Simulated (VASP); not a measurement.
BP: single point with PBEsol

Crystal: BP.

```
B P
1.0
     2.36181    2.36181    0.00000
    -2.23467    2.23467    0.00000
     0.00000    0.00000    4.46935
B P
2 2
Cartesian
  0.0000 0.0000 -0.0058
  0.0636 2.2982 2.2289
  1.1809 1.1809 3.3578
  -1.1173 1.1173 1.1231
```

This cell differs from its parent crystal: uniaxial strain along a: +4.5 %.

```json
{
  "Program": "VASP 6.6.1",
  "Task": "single point",
  "Functional": "PBEsol",
  "Potentials or basis": "VASP PAW PBE potentials, release 64 (B, P)",
  "Cutoff": "520 eV",
  "k mesh": "8 × 8 × 6",
  "Occupations": "gaussian, width 0.02 eV",
  "Spin": "no spin polarisation"
}
```

The pressure is -3.0 GPa. The largest force is 0.188 eV/Å. The band gap on the k mesh is 0.48 eV.

Forces on the atoms (eV/Å):
```
B    0.000  0.000 -0.188
B    0.000  0.000 -0.188
P    0.000  0.000  0.188
P    0.000  0.000  0.188
```

Stress tensor (GPa, compression positive):
```
 -5.16 -10.18   0.00
-10.18  -5.16   0.00
  0.00   0.00   1.23
```

Levels at points of the mesh, in eV from the valence-band top:
```tsv
k point	band 4	band 5	band 6	band 7	band 8	band 9	band 10	band 11	band 12	band 13
(0.00, 0.00, 0.00)	-4.84	-4.00	-0.34	-0.08	0.00	0.48	1.60	2.78	2.98	3.77
(0.50, 0.00, 0.00)	-6.40	-5.35	-5.35	-2.02	-2.02	3.72	3.72	6.48	6.48	7.76
(0.00, 0.50, 0.00)	-6.59	-5.13	-5.13	-2.46	-2.46	3.07	3.07	5.91	5.91	7.10
(0.50, 0.50, 0.00)	-8.77	-4.17	-4.17	-4.11	-4.11	1.22	1.22	1.52	1.52	11.35
(0.00, 0.00, 0.50)	-3.68	-3.37	-3.37	-2.63	-2.63	1.38	1.38	4.76	4.76	7.46
(0.50, 0.00, 0.50)	-9.17	-1.84	-1.84	-1.54	-1.54	3.93	3.93	4.52	4.52	4.78
(0.00, 0.50, 0.50)	-9.16	-2.24	-2.24	-1.91	-1.91	2.99	2.99	4.00	4.00	4.93
(0.50, 0.50, 0.50)	-8.20	-5.81	-5.81	-5.64	-5.64	5.38	5.38	6.78	6.78	7.33
```

Run time: 33 s on 1 thread of AMD EPYC 9R45 (Zen 5), on a shared host, peak memory 0.17 GiB.

Caveat: the cell differs from its parent crystal (uniaxial strain along a: +4.5 %); the PAW data sets were made with another functional, which shifts forces and pressure a little. A k mesh can miss the band edges.
